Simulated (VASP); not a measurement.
# H15C3N2 in VASP: a series of runs

The runs below take H15C3N2 through single point, with r2SCAN.

All numbers are computed with VASP 6.6.1; they aren't measurements. Logs are shortened: lines on timing, memory, paths and dates and some standing lists are left out, and cuts for length are marked.

## (1) The cell of the first run

The cell holds a disordered packing, 40 atoms: a = 8.250 Å, b = 8.250 Å, c = 8.250 Å, α = 90.00°, β = 90.00°, γ = 90.00°.

## (2) Single point, r2SCAN

File POSCAR:

```
H15C3N2
1.0
    8.2504130000      0.0000000000      0.0000000000
    0.0000000000      8.2504130000      0.0000000000
    0.0000000000      0.0000000000      8.2504130000
C H N
6 30 4
Direct
    0.0739478133      0.1010494869      0.7309573472
    0.2477694147      0.1338963274      0.8160197556
    0.5873524150      0.3253776508      0.4059554352
    0.4669584420      0.1881117951      0.4026343893
    0.5029930017      0.4529591428      1.0090403959
    0.4445959251      0.5567115246      0.8710594245
    0.0186536116      0.2177103134      0.7202790939
    0.0905288014      0.0508823013      0.6126602389
   -0.0084601825      0.0308833024      0.8025416425
    0.3158872168      0.0310651115      0.8639809910
    0.3322985165      0.1936993942      0.7337087246
    0.2213707362      0.2167891474      0.9170207601
    0.5277190366      0.4380992806      0.3597153258
    0.6475675824      0.3382860955      0.5279129663
    0.7007891605      0.2918278152      0.3415950208
    0.5058413439      0.0759234720      0.4499411120
    0.3608789039      0.2359760657      0.4685704825
    0.4458685886      0.1542831856      0.2779012396
    0.6206598385      0.4936722562      1.0536078618
    0.4285118818      0.4634313458      1.1223559354
    0.5252100713      0.3289653500      0.9807751442
    0.3312925062      0.5254403628      0.8128562776
    0.4363660340      0.6888867260      0.9090090399
    0.5357307568      0.5689533360      0.7838880308
    1.0022407363      0.5662140792      0.4913693411
    1.0702130912      0.3903562161      0.4358448480
    0.8844163316      0.4230697300      0.4338085863
    0.4478563679      0.8926825845      0.2154316396
    0.3247837411      0.7975115912      0.3343953812
    0.5182892056      0.7471019936      0.3128570655
    0.0141568671      0.3000940680      0.1383567101
    0.0648694799      0.1298116834      0.1096551167
   -0.1099460112      0.1738094808      0.0846381872
    0.7825305230      0.8323098492      0.8647809510
    0.9326199791      0.7224971647      0.8201771233
    0.8010992904      0.6478705975      0.9347410851
    0.9836477277      0.4439050506      0.5036717556
    0.4188881211      0.7815123922      0.2566538184
   -0.0264350403      0.1890208405      0.1657371576
    0.8651445691      0.7526653514      0.9102574623
```

File INCAR.step1:

```
SYSTEM = H15C3N2
ALGO = Normal
EDIFF = 1E-5
ENCUT = 580
GGA = PE
GGA_COMPAT = .False.
ISMEAR = -1
LASPH = .True.
LCHARG = .False.
LREAL = Auto
LWAVE = .True.
NBANDS = 63
NELM = 120
PREC = Accurate
SIGMA = 0.02
```

File INCAR.step2:

```
SYSTEM = H15C3N2
ALGO = Normal
EDIFF = 1E-6
ENCUT = 580
GGA_COMPAT = .False.
ISIF = 2
ISMEAR = -1
ISTART = 1
LASPH = .True.
LCHARG = .False.
LMIXTAU = .True.
LREAL = Auto
LWAVE = .False.
METAGGA = R2SCAN
NBANDS = 63
NELM = 120
PREC = Accurate
SIGMA = 0.02
```

File KPOINTS:

```
k-points
0
Gamma
  1 1 1
  0 0 0
```

Potentials or basis: VASP PAW PBE potentials, release 64 (C, H, N).

On the command line:

```sh
cat potpaw_PBE.64/C/POTCAR potpaw_PBE.64/H/POTCAR potpaw_PBE.64/N/POTCAR > POTCAR
cp INCAR.step1 INCAR
mpirun -np 1 vasp_gam > vasp.out
cp INCAR.step2 INCAR
mpirun -np 1 vasp_gam > vasp.out
```

OUTCAR:

```text
SYSTEM = H15C3N2
   EDIFF = 1E-6
   ENCUT = 580
   ISIF = 2
   ISMEAR = -1
   ISTART = 1
   LASPH = .True.
   LREAL = Auto
   METAGGA = R2SCAN
   NELM = 120
   PREC = Accurate

 ion  position               nearest neighbor table
   1  0.074  0.101  0.731-   7 1.07   8 1.07   9 1.07   2 1.62
   2  0.248  0.134  0.816-  11 1.09  10 1.09  12 1.10   1 1.62
   3  0.587  0.325  0.406-  15 1.11  13 1.12  14 1.13   4 1.51
   4  0.467  0.188  0.403-  16 1.05  18 1.08  17 1.10   3 1.51
   5  0.503  0.453  0.009-  21 1.07  19 1.09  20 1.12   6 1.50
   6  0.445  0.557  0.871-  24 1.05  22 1.08  23 1.14   5 1.50
   7  0.019  0.218  0.720-   1 1.07
   8  0.091  0.051  0.613-   1 1.07
   9  0.992  0.031  0.803-   1 1.07
  10  0.316  0.031  0.864-   2 1.09
  11  0.332  0.194  0.734-   2 1.09
  12  0.221  0.217  0.917-   2 1.10
[... 22 lines left out ...]
  35  0.933  0.722  0.820-  40 0.96
  36  0.801  0.648  0.935-  40 1.03
  37  0.984  0.444  0.504-  26 1.01  27 1.02  25 1.03
  38  0.419  0.782  0.257-  30 0.98  28 1.01  29 1.02
  39  0.974  0.189  0.166-  33 0.97  31 1.00  32 1.01
  40  0.865  0.753  0.910-  35 0.96  34 1.02  36 1.03

  LATTYP: Found a simple cubic cell.
 ALAT       =     8.2504130000

  Lattice vectors:

 A1 = (   8.2504130000,   0.0000000000,   0.0000000000)
 A2 = (   0.0000000000,   8.2504130000,   0.0000000000)
 A3 = (   0.0000000000,   0.0000000000,   8.2504130000)

Analysis of symmetry for initial positions (statically):
=====================================================================
 Subroutine PRICEL returns:
 Original cell was already a primitive cell.

 Routine SETGRP: Setting up the symmetry group for a
 simple cubic supercell.

 Subroutine GETGRP returns: Found  1 space group operations
 (whereof  1 operations were pure point group operations)
 out of a pool of 48 trial point group operations.

The static configuration has the point symmetry C_1 .

Analysis of symmetry for dynamics (positions and initial velocities):
=====================================================================
 Subroutine PRICEL returns:
 Original cell was already a primitive cell.

 Routine SETGRP: Setting up the symmetry group for a
 simple cubic supercell.

 Subroutine GETGRP returns: Found  1 space group operations
 (whereof  1 operations were pure point group operations)
 out of a pool of 48 trial point group operations.

The dynamic configuration has the point symmetry C_1 .

 Subroutine INISYM returns: Found  1 space group operations
 (whereof  1 operations are pure point group operations),
 and found     1 'primitive' translations

----------------------------------------------------------------------------------------

                                     Primitive cell

  volume of cell :     561.6000

  direct lattice vectors                    reciprocal lattice vectors
     8.250413000  0.000000000  0.000000000     0.121206054  0.000000000  0.000000000
     0.000000000  8.250413000  0.000000000     0.000000000  0.121206054  0.000000000
     0.000000000  0.000000000  8.250413000     0.000000000  0.000000000  0.121206054

  length of vectors
     8.250413000  8.250413000  8.250413000     0.121206054  0.121206054  0.121206054

  position of ions in fractional coordinates (direct lattice)
     0.073947813  0.101049487  0.730957347
     0.247769415  0.133896327  0.816019756
     0.587352415  0.325377651  0.405955435
     0.466958442  0.188111795  0.402634389
     0.502993002  0.452959143  0.009040396
     0.444595925  0.556711525  0.871059424
[... 32 lines left out ...]
     0.973564960  0.189020840  0.165737158
     0.865144569  0.752665351  0.910257462

  ion indices of the primitive-cell ions
   primitive index   ion index
                 1           1
                 2           2
                 3           3
                 4           4
                 5           5
                 6           6
[... 32 lines left out ...]
                39          39
                40          40

----------------------------------------------------------------------------------------

 KPOINTS: k-points

Automatic generation of k-mesh.
 Grid dimensions read from file:
 generate k-points for:    1    1    1

 Generating k-lattice:

  Cartesian coordinates                     Fractional coordinates (reciprocal lattice)
     0.121206054  0.000000000  0.000000000     1.000000000  0.000000000  0.000000000
     0.000000000  0.121206054  0.000000000     0.000000000  1.000000000  0.000000000
     0.000000000  0.000000000  0.121206054     0.000000000  0.000000000  1.000000000

  Length of vectors
     0.121206054  0.121206054  0.121206054

  Shift w.r.t. Gamma in fractional coordinates (k-lattice)
     0.000000000  0.000000000  0.000000000

 Subroutine IBZKPT returns following result:
 ===========================================

 Found      1 irreducible k-points:

 Following reciprocal coordinates:
            Coordinates               Weight
  0.000000  0.000000  0.000000      1.000000
   k-points           NKPTS =      1   k-points in BZ     NKDIM =      1   number of bands    NBANDS=     63
   number of dos      NEDOS =    301   number of ions     NIONS =     40
   total plane-waves  NPLWV = 343000
   dimension x,y,z NGX =    70 NGY =   70 NGZ =   70
   dimension x,y,z NGXF=   140 NGYF=  140 NGZF=  140
   ions per type =               6  30   4
   NGX,Y,Z   is equivalent  to a cutoff of  14.11, 14.11, 14.11 a.u.
   NGXF,Y,Z  is equivalent  to a cutoff of  28.21, 28.21, 28.21 a.u.
 SYSTEM =  H15C3N2
   PREC   = accura    normal or accurate (medium, high low for compatibility)
   ISTART =      1    job   : 0-new  1-cont  2-samecut
   ICHARG =      0    charge: 1-file 2-atom 10-const
   ISPIN  =      1    spin polarized calculation?
   LNONCOLLINEAR =      F non collinear calculations
   LSORBIT =      F    spin-orbit coupling
   LASPH  =      T    aspherical Exc in radial PAW
   ENCUT  =  580.0 eV  42.63 Ry    6.53 a.u.  16.20 16.20 16.20*2*pi/ulx,y,z
   NELM   =    120;   NELMIN=  2; NELMDL=  0     # of ELM steps
   EDIFF  = 0.1E-05   stopping-criterion for ELM
   LREAL  =      T    real-space projection
   EDIFFG = 0.1E-04   stopping-criterion for IOM
   NSW    =      0    number of steps for IOM
   IBRION =     -1    ionic relax: 0-MD 1-quasi-New 2-CG
   NFREE  =      0    steps in history (QN), initial steepest desc. (CG)
   ISIF   =      2    stress and relaxation
   ISYM   =      2    0-nonsym 1-usesym 2-fastsym
   POTIM  = 0.5000    time-step for ionic-motion
   TEBEG  =    0.0;   TEEND  =   0.0 temperature during run
   PSTRESS=    0.0 pullay stress
   NELECT =      74.0000    total number of electrons
   NUPDOWN=      -1.0000    fix difference up-down
   EMIN   =  10.00;   EMAX   =-10.00  energy-range for DOS
   EFERMI =   0.00;   METHOD = LEGACY
   ISMEAR =    -1;   SIGMA  =   0.02  broadening in eV -4-tet -1-fermi 0-gaus
   EFERMI_NEDOS =   21; number of points for ismear=-14 and -15
   IALGO  =     38    algorithm
   IMIX   =      4    mixing-type and parameters
     AMIX     =   0.40;   BMIX     =  1.00
     AMIX_MAG =   1.60;   BMIX_MAG =  1.00
  volume/ion in A,a.u.               =      14.04        94.75
  Fermi-wavevector in a.u.,A,eV,Ry     =   0.833060  1.574255  9.442297  0.693989
  Thomas-Fermi vector in A             =   1.946221
   LORBIT       =      0    0 simple, 1 ext, 2 COOP (PROOUT), +10 PAW based schemes
   METAGGA = R2SCAN    functional components
   LHFCALC =     F    Hartree Fock is set to
   AEXX    =    0.0000 exact exchange contribution
   IVDW    =     0    specifies the selected vdW correction
   LEPSILON=     F    determine dielectric tensor
   LRPA    =     F    only Hartree local field effects (RPA)
 non-spin polarized calculation
  energy-cutoff  :      580.00
  volume of cell :      561.60
 maximum number of plane-waves:      8923
 NGX is ok and might be reduce to    70

 number of electron      74.0000000 magnetization

 Free energy of the ion-electron system (eV)
  ---------------------------------------------------
  ext. energy  EPLUGINS =         0.00000000
  ---------------------------------------------------
  free energy    TOTEN  =      -208.01167407 eV

  energy without entropy =     -208.01167407  energy(sigma->0) =     -208.01167407

 E-fermi :  -4.0098     XC(G=0):  -5.2131

 val. band max:       -4.5405523707   @ k =   0.0000   0.0000   0.0000
 cond. band min:       0.6429549457   @ k =   0.0000   0.0000   0.0000
 fundamental gap:      5.1835073165
 Fermi energy:        -4.0098331812

 k-point     1 :       0.0000    0.0000    0.0000
  band No.  band energies     occupation
      1     -20.9828      2.00000
      2     -20.5506      2.00000
      3     -20.5245      2.00000
      4     -20.3589      2.00000
      5     -17.8593      2.00000
      6     -17.6036      2.00000
[... 41 lines left out ...]
     48       4.1924      0.00000
     49       4.3206      0.00000
 [bands above 49 left out]

------------------------ aborting loop because EDIFF is reached ----------------------------------------

  FORCE on cell =-STRESS in cart. coord.  units (eV):
  Direction    XX          YY          ZZ          XY          YZ          ZX
  --------------------------------------------------------------------------------------
  -------------------------------------------------------------------------------------
  Total        1.4756513      3.0612469      4.8777973      0.7335141     -0.6773731     -1.2550221
  in kB        4.2098562      8.7333702     13.9157708      2.0926277     -1.9324641     -3.5804277
  external PRESSURE =       8.9529991 kB  Pullay stress =       0.0000000 kB

 VOLUME and BASIS-vectors are now :
 -----------------------------------------------------------------------------
  energy-cutoff  :      580.00
  volume of cell :      561.60
      direct lattice vectors                 reciprocal lattice vectors
     8.250413000  0.000000000  0.000000000     0.121206054  0.000000000  0.000000000
     0.000000000  8.250413000  0.000000000     0.000000000  0.121206054  0.000000000
     0.000000000  0.000000000  8.250413000     0.000000000  0.000000000  0.121206054

 POSITION                                       TOTAL-FORCE (eV/Angst)
 -----------------------------------------------------------------------------------
      0.61010      0.83370      6.03070         2.330012      0.569284      1.041660
      2.04420      1.10470      6.73250        -1.551529      0.036720     -0.175640
      4.84590      2.68450      3.34930         1.836502     -0.029455      0.734787
      3.85260      1.55200      3.32190        -0.518350      1.225035     -0.232076
      4.14990      3.73710      0.07459        -0.243571      0.769059      1.650792
      3.66810      4.59310      7.18660        -0.407254      2.047952      1.155555
[... 32 lines left out ...]
      8.03231      1.55950      1.36740         1.818671      0.058706      0.953559
      7.13780      6.20980      7.51000        -2.094347     -0.002752      2.033050
 -----------------------------------------------------------------------------------
    total drift:                                0.000491      0.000345      0.000381

  FREE ENERGIE OF THE ION-ELECTRON SYSTEM (eV)
  ---------------------------------------------------
  free  energy   TOTEN  =      -208.0116740651 eV

  energy  without entropy=     -208.0116740651  energy(sigma->0) =     -208.01167407
```

Run time: 8.8 min. Hardware: 1 thread of Intel Xeon (Emerald Rapids), shared host; peak memory 0.76 GiB.

Results:

| Property | Result |
| --- | --- |
| Free energy | -208.0117 eV |
| Pressure | 0.9 GPa |
| Largest force | 2.919 eV/Å |
| Band gap on the k mesh | 5.18 eV |

Forces in eV/Å, atoms in the order of the input:
```
C    2.330  0.569  1.042
C   -1.552  0.037 -0.176
C    1.837 -0.029  0.735
C   -0.518  1.225 -0.232
C   -0.244  0.769  1.651
C   -0.407  2.048  1.156
H   -0.269  0.713 -0.409
H   -0.076 -0.405 -0.646
H   -0.038 -0.732  0.470
H   -0.471 -0.355 -0.029
H   -0.275  0.206 -0.087
H    0.408 -0.092 -0.138
H    0.881 -0.623  0.452
H   -1.189  0.436 -0.413
H   -0.720  0.349 -0.660
H    0.614 -0.898  1.184
H   -0.158 -0.805 -0.525
H   -0.822  0.380 -0.493
H    0.224  0.337 -0.122
H    0.100 -0.243 -1.046
H   -0.297 -1.010 -0.399
H   -0.221 -0.332  0.061
H   -0.372 -1.202  0.134
H    1.191 -0.417 -1.593
H    0.085 -0.308  0.083
H    0.522 -0.163  0.008
H   -0.259 -0.037  0.180
H   -0.165  0.335 -0.296
H    0.309 -0.132  0.153
H    0.911 -0.662  1.060
H   -0.050  1.290  0.275
H    0.491 -0.965  0.277
H   -2.296 -0.378 -1.470
H    0.004 -0.099  0.105
H    1.847 -0.581 -2.170
H    0.213  0.669  0.029
N   -0.251  0.632 -0.263
N   -1.042  0.415 -0.874
N    1.819  0.059  0.954
N   -2.094 -0.003  2.033
```

Stress tensor (GPa, compression positive):
```
 0.42  0.21 -0.36
 0.21  0.87 -0.19
-0.36 -0.19  1.39
```

Levels at points of the mesh, in eV from the valence-band top:
```tsv
k point	band 35	band 36	band 37	band 38	band 39	band 40
(0.00, 0.00, 0.00)	-0.13	-0.06	0.00	5.18	6.87	6.97
```

Caveat: the k points lie up to 0.76 Å⁻¹ apart; the PAW data sets were made with another functional, which shifts forces and pressure a little.

[end of part 1 of 2]
